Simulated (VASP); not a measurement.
# HfN (Fm-3m) in VASP: further runs

HfN is run at these levels: PBEsol; tasks: relaxation of cell and atoms.

Everything below comes from runs of VASP 6.6.1. Logs are shortened: lines on timing, memory, paths and dates and some standing lists are left out, and cuts for length are marked.

### 1 The cell of the first run

The structure is cubic, space group Fm-3m (No. 225). The conventional cell has a = 4.512 Å, b = 4.512 Å, c = 4.512 Å, α = 90.00°, β = 90.00°, γ = 90.00°. Within 3.0 Å of Hf (site symmetry m-3m) lie 6 N at 2.26 Å. Within 3.0 Å of N (site symmetry m-3m) lie 6 Hf at 2.26 Å.

### 2 Relaxation of cell and atoms, PBEsol

The input, INCAR:

```
SYSTEM = HfN
ALGO = Normal ; EDIFF = 1E-7
EDIFFG = -0.005 ; ENCUT = 600
GGA = PS ; GGA_COMPAT = .False.
IBRION = 2 ; ISIF = 3
ISMEAR = -1 ; LASPH = .True.
LCHARG = .False. ; LREAL = .False.
LWAVE = .False. ; NELM = 120
NELMIN = 4 ; NSW = 80
PREC = Accurate ; SIGMA = 0.05
```

The input, KPOINTS:

```
k-points
0
Gamma
  10 10 10
  0 0 0
```

The input, POSCAR:

```
HfN
1.0
    0.0000000000      2.2560000000      2.2560000000
    2.2560000000      0.0000000000      2.2560000000
    2.2560000000      2.2560000000      0.0000000000
Hf N
1 1
Direct
    0.0000000000      0.0000000000      0.0000000000
    0.5000000000      0.5000000000      0.5000000000
```

Potentials or basis: VASP PAW PBE potentials, release 64 (Hf_pv, N).

Run with:

```
$ cat potpaw_PBE.64/Hf_pv/POTCAR potpaw_PBE.64/N/POTCAR > POTCAR
$ mpirun -np 1 vasp_std > vasp.out
```

OUTCAR:

```text
SYSTEM = HfN
   EDIFF = 1E-7
   EDIFFG = -0.005
   ENCUT = 600
   GGA = PS
   IBRION = 2
   ISIF = 3
   ISMEAR = -1
   LASPH = .True.
   LREAL = .False.
   NELM = 120
   NELMIN = 4
   NSW = 80
   PREC = Accurate

 ion  position               nearest neighbor table
   1  0.000  0.000  0.000-   2 2.26   2 2.26   2 2.26   2 2.26   2 2.26   2 2.26
   2  0.500  0.500  0.500-   1 2.26   1 2.26   1 2.26   1 2.26   1 2.26   1 2.26

  LATTYP: Found a face centered cubic cell.
 ALAT       =     4.5120000000

  Lattice vectors:

 A1 = (   0.0000000000,   2.2560000000,   2.2560000000)
 A2 = (   2.2560000000,   0.0000000000,   2.2560000000)
 A3 = (   2.2560000000,   2.2560000000,   0.0000000000)

Analysis of symmetry for initial positions (statically):
=====================================================================
 Subroutine PRICEL returns:
 Original cell was already a primitive cell.

 Routine SETGRP: Setting up the symmetry group for a
 face centered cubic supercell.

 Subroutine GETGRP returns: Found 48 space group operations
 (whereof 48 operations were pure point group operations)
 out of a pool of 48 trial point group operations.

The static configuration has the point symmetry O_h .

Analysis of symmetry for dynamics (positions and initial velocities):
=====================================================================
 Subroutine PRICEL returns:
 Original cell was already a primitive cell.

 Routine SETGRP: Setting up the symmetry group for a
 face centered cubic supercell.

 Subroutine GETGRP returns: Found 48 space group operations
 (whereof 48 operations were pure point group operations)
 out of a pool of 48 trial point group operations.

The dynamic configuration has the point symmetry O_h .

 Subroutine INISYM returns: Found 48 space group operations
 (whereof 48 operations are pure point group operations),
 and found     1 'primitive' translations

----------------------------------------------------------------------------------------

                                     Primitive cell

  volume of cell :      22.9640

  direct lattice vectors                    reciprocal lattice vectors
     0.000000000  2.256000000  2.256000000    -0.221631206  0.221631206  0.221631206
     2.256000000  0.000000000  2.256000000     0.221631206 -0.221631206  0.221631206
     2.256000000  2.256000000  0.000000000     0.221631206  0.221631206 -0.221631206

  length of vectors
     3.190465797  3.190465797  3.190465797     0.383876509  0.383876509  0.383876509

  position of ions in fractional coordinates (direct lattice)
     0.000000000  0.000000000  0.000000000
     0.500000000  0.500000000  0.500000000

  ion indices of the primitive-cell ions
   primitive index   ion index
                 1           1
                 2           2

----------------------------------------------------------------------------------------

 KPOINTS: k-points

Automatic generation of k-mesh.
 Grid dimensions read from file:
 generate k-points for:   10   10   10

 Generating k-lattice:

  Cartesian coordinates                     Fractional coordinates (reciprocal lattice)
    -0.022163121  0.022163121  0.022163121     0.100000000  0.000000000  0.000000000
     0.022163121 -0.022163121  0.022163121     0.000000000  0.100000000  0.000000000
     0.022163121  0.022163121 -0.022163121     0.000000000  0.000000000  0.100000000

  Length of vectors
     0.038387651  0.038387651  0.038387651

  Shift w.r.t. Gamma in fractional coordinates (k-lattice)
     0.000000000  0.000000000  0.000000000

 Subroutine IBZKPT returns following result:
 ===========================================

 Found     47 irreducible k-points:

 Following reciprocal coordinates:
            Coordinates               Weight
  0.000000  0.000000  0.000000      1.000000
  0.100000  0.000000  0.000000      8.000000
  0.200000  0.000000  0.000000      8.000000
  0.300000  0.000000  0.000000      8.000000
  0.400000  0.000000  0.000000      8.000000
  0.500000  0.000000  0.000000      4.000000
[... 16 lines left out ...]
  0.300000  0.300000  0.000000      6.000000
  0.400000  0.300000  0.000000     24.000000
 [... further k-points ...]
   k-points           NKPTS =     47   k-points in BZ     NKDIM =     47   number of bands    NBANDS=     11
   number of dos      NEDOS =    301   number of ions     NIONS =      2
   total plane-waves  NPLWV =  21952
   dimension x,y,z NGX =    28 NGY =   28 NGZ =   28
   dimension x,y,z NGXF=    56 NGYF=   56 NGZF=   56
   ions per type =               1   1
   NGX,Y,Z   is equivalent  to a cutoff of  14.59, 14.59, 14.59 a.u.
   NGXF,Y,Z  is equivalent  to a cutoff of  29.18, 29.18, 29.18 a.u.
 SYSTEM =  HfN
   PREC   = accura    normal or accurate (medium, high low for compatibility)
   ISTART =      0    job   : 0-new  1-cont  2-samecut
   ICHARG =      2    charge: 1-file 2-atom 10-const
   ISPIN  =      1    spin polarized calculation?
   LNONCOLLINEAR =      F non collinear calculations
   LSORBIT =      F    spin-orbit coupling
   LASPH  =      T    aspherical Exc in radial PAW
   ENCUT  =  600.0 eV  44.10 Ry    6.64 a.u.   6.37  6.37  6.37*2*pi/ulx,y,z
   NELM   =    120;   NELMIN=  4; NELMDL= -5     # of ELM steps
   EDIFF  = 0.1E-06   stopping-criterion for ELM
   LREAL  =      F    real-space projection
   EDIFFG = -.5E-02   stopping-criterion for IOM
   NSW    =     80    number of steps for IOM
   IBRION =      2    ionic relax: 0-MD 1-quasi-New 2-CG
   NFREE  =      1    steps in history (QN), initial steepest desc. (CG)
   ISIF   =      3    stress and relaxation
   ISYM   =      2    0-nonsym 1-usesym 2-fastsym
   POTIM  = 0.5000    time-step for ionic-motion
   TEBEG  =    0.0;   TEEND  =   0.0 temperature during run
   PSTRESS=    0.0 pullay stress
   NELECT =      15.0000    total number of electrons
   NUPDOWN=      -1.0000    fix difference up-down
   EMIN   =  10.00;   EMAX   =-10.00  energy-range for DOS
   EFERMI =   0.00;   METHOD = LEGACY
   ISMEAR =    -1;   SIGMA  =   0.05  broadening in eV -4-tet -1-fermi 0-gaus
   EFERMI_NEDOS =   21; number of points for ismear=-14 and -15
   IALGO  =     38    algorithm
   IMIX   =      4    mixing-type and parameters
     AMIX     =   0.40;   BMIX     =  1.00
     AMIX_MAG =   1.60;   BMIX_MAG =  1.00
  volume/ion in A,a.u.               =      11.48        77.48
  Fermi-wavevector in a.u.,A,eV,Ry     =   1.420440  2.684242 27.451783  2.017649
  Thomas-Fermi vector in A             =   2.541355
   LORBIT       =      0    0 simple, 1 ext, 2 COOP (PROOUT), +10 PAW based schemes
   GGA     = PS    functional components
   LHFCALC =     F    Hartree Fock is set to
   AEXX    =    0.0000 exact exchange contribution
   IVDW    =     0    specifies the selected vdW correction
   LEPSILON=     F    determine dielectric tensor
   LRPA    =     F    only Hartree local field effects (RPA)
 conjugate gradient relaxation of ions
 non-spin polarized calculation
  energy-cutoff  :      600.00
  volume of cell :       22.96
 maximum number of plane-waves:       785
 NGX is ok and might be reduce to    28

--------------------------------------- Ionic step        1  -------------------------------------------

 number of electron      15.0000002 magnetization

 Free energy of the ion-electron system (eV)
  ---------------------------------------------------
  ext. energy  EPLUGINS =         0.00000000
  ---------------------------------------------------
  free energy    TOTEN  =       -22.98728727 eV

  energy without entropy =      -22.98087626  energy(sigma->0) =      -22.98408177

------------------------ aborting loop because EDIFF is reached ----------------------------------------

  FORCE on cell =-STRESS in cart. coord.  units (eV):
  Direction    XX          YY          ZZ          XY          YZ          ZX
  --------------------------------------------------------------------------------------
  -------------------------------------------------------------------------------------
  Total       -0.5990693     -0.5990693     -0.5990693      0.0000000      0.0000000      0.0000000
  in kB      -41.7965448    -41.7965448    -41.7965448      0.0000000      0.0000000      0.0000000
  external PRESSURE =     -41.7965448 kB  Pullay stress =       0.0000000 kB
[... 57 lines left out ...]
  energy  without entropy=      -22.9680164148  energy(sigma->0) =      -22.97111326

--------------------------------------- Ionic step        3  -------------------------------------------

 number of electron      15.0000002 magnetization

 Free energy of the ion-electron system (eV)
  ---------------------------------------------------
  ext. energy  EPLUGINS =         0.00000000
  ---------------------------------------------------
  free energy    TOTEN  =       -22.99175635 eV

  energy without entropy =      -22.98542020  energy(sigma->0) =      -22.98858827

 E-fermi :   8.3975     XC(G=0): -12.9916

 val. band max:        8.3538337217   @ k =  -0.4000   0.3000   0.0000
 cond. band min:       8.4099150001   @ k =  -0.1000   0.1000   0.0000
 fundamental gap:      0.0560812784
 Fermi energy:         8.3975272123

 k-point     1 :       0.0000    0.0000    0.0000
  band No.  band energies     occupation
      1     -22.6144      2.00000
      2     -22.6144      2.00000
      3     -22.6144      2.00000
      4      -9.1890      2.00000
      5       5.3543      2.00000
      6       5.3543      2.00000
      7       5.3543      2.00000
      8       7.9854      1.99947
      9       7.9854      1.99947
     10       7.9854      1.99947
     11      10.3562      0.00000
[... 309 lines left out ...]
 k-point    24 :       0.4000    0.3000    0.0000
  band No.  band energies     occupation
      1     -23.3452      2.00000
      2     -22.9000      2.00000
      3     -22.8684      2.00000
      4      -7.7354      2.00000
      5       1.7198      2.00000
      6       3.7185      2.00000
      7       4.2321      2.00000
      8       5.8348      2.00000
      9      12.5440      0.00000
     10      13.0915      0.00000
     11      13.2525      0.00000

 [... further k-points ...]

------------------------ aborting loop because EDIFF is reached ----------------------------------------

  FORCE on cell =-STRESS in cart. coord.  units (eV):
  Direction    XX          YY          ZZ          XY          YZ          ZX
  --------------------------------------------------------------------------------------
  -------------------------------------------------------------------------------------
  Total       -0.0047263     -0.0047263     -0.0047263     -0.0000000     -0.0000000      0.0000000
  in kB       -0.3346284     -0.3346284     -0.3346284     -0.0000000     -0.0000000      0.0000000
  external PRESSURE =      -0.3346284 kB  Pullay stress =       0.0000000 kB
[... 17 lines left out ...]
  FREE ENERGIE OF THE ION-ELECTRON SYSTEM (eV)
  ---------------------------------------------------
  free  energy   TOTEN  =       -22.9917563489 eV

  energy  without entropy=      -22.9854201962  energy(sigma->0) =      -22.98858827

 reached required accuracy - stopping structural energy minimisation
```

Wall time 71 s (1 thread of Intel Xeon 8259CL, shared host); peak memory 0.18 GiB.

What came out:

```
Free energy                           : -22.9918 eV
Relaxed volume                        : 11.31 Å³/atom
Relaxed cell                          : a = 3.175 Å, b = 3.175 Å, c = 3.175 Å, α = 60.00°, β = 60.00°, γ = 60.00°
Space group after relaxing (to 0.1 Å) : Fm-3m (No. 225)
Energy gained by relaxing             : 2.2 meV/atom
Ionic steps                           : 3
Pressure after relaxing               : 0.0 GPa
Band gap on the k mesh                : zero (an odd number of electrons rules out a gap without spin polarisation)
```

Step by step:
```
step  energy change (eV)  largest force (eV/Å)  pressure (GPa)  volume (Å³)
   1              0.0000                0.0000           -4.18        22.96
   2              0.0131                0.0000            8.98        21.98
   3             -0.0045                0.0000           -0.03        22.63
```

Final structure:
```yaml
crystal:
  lattice:
    - [0.00000, 2.24498, 2.24498]
    - [2.24498, 0.00000, 2.24498]
    - [2.24498, 2.24498, 0.00000]
  atoms:
    - { symbol: Hf, position: [0.00000, 0.00000, 0.00000] }
    - { symbol: N, position: [0.50000, 0.50000, 0.50000] }
```

Caveat: the PAW data sets were made with another functional, which shifts forces and pressure a little; spin-orbit coupling is left out, which moves the levels of the heavy elements; an odd number of electrons without spin polarisation forces a metal; a magnetic or distorted state may lie lower.

[end of part 1 of 2]

The gap in the log of VASP goes by the Fermi energy; the results here count the filled bands.